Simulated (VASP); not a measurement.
Set up this calculation in VASP 6.6.1, as the native input.

* Task: single point
* Functional: LDA
* Potentials or basis: VASP PAW LDA potentials, release 64 (Al, O)
* Cutoff: 600 eV
* k mesh: 6 × 6 × 6
* Occupations: gaussian, width 0.05 eV
* Spin: no spin polarisation
* Dipole correction: no
* Further INCAR settings: ALGO = Normal; EDIFF = 1e-06; NBANDS = 35

The structure of Al2O3 lies in POSCAR:

```
Al2O3
1.0
    5.1784654758     -2.9389810422      0.0000000000
    5.1784654758      2.9389810422      0.0000000000
    0.0000000000      0.0000000000      4.8892922639
Al O
4 6
Direct
    0.9935659178      0.6710618245      0.9310641339
    0.3289381755      0.0064340822      0.9310641339
    0.6710618245      0.9935659178      0.4310641339
    0.0064340822      0.3289381755      0.4310641339
    0.7806750411      0.2193249589      0.4923186447
    0.8985870465      0.6593069174      0.5866465438
    0.3406930826      0.1014129535      0.5866465438
    0.6593069174      0.8985870465      0.0866465438
    0.1014129535      0.3406930826      0.0866465438
    0.2193249589      0.7806750411      0.9923186447
```

This cell differs from its parent crystal: strain +0.0750 x Voigt [1, 1, 0, 0, 0, 0].

These files were run (other wordings do the same):

INCAR

```
SYSTEM = Al2O3
ALGO = Normal
EDIFF = 1E-6
ENCUT = 600
GGA_COMPAT = .False.
ISIF = 2
ISMEAR = 0
LASPH = .True.
LCHARG = .False.
LREAL = .False.
LWAVE = .False.
NBANDS = 35
NELM = 120
PREC = Accurate
SIGMA = 0.05
```

KPOINTS

```
k-points
0
Gamma
  6 6 6
  0 0 0
```

Potentials or basis: VASP PAW LDA potentials, release 64 (Al, O).

Launch:

```bash
$ cat potpaw_LDA.64/Al/POTCAR potpaw_LDA.64/O/POTCAR > POTCAR
$ mpirun -np 1 vasp_std > vasp.out
```

It gave:

```
Pressure               : -17.3 GPa
Largest force          : 1.345 eV/Å
Band gap on the k mesh : 3.11 eV
```

Caveat: the cell differs from its parent crystal (strain +0.0750 x Voigt [1, 1, 0, 0, 0, 0]); the stress differs along the axes, from -28 to -7 GPa; forces of over 1 eV/Å act on the atoms, so gaps and moduli don't describe the material at rest.

Run time: 7.5 min on 1 thread of Oxide Virtual Turin-like Processor, on a shared host, peak memory 0.35 GiB.
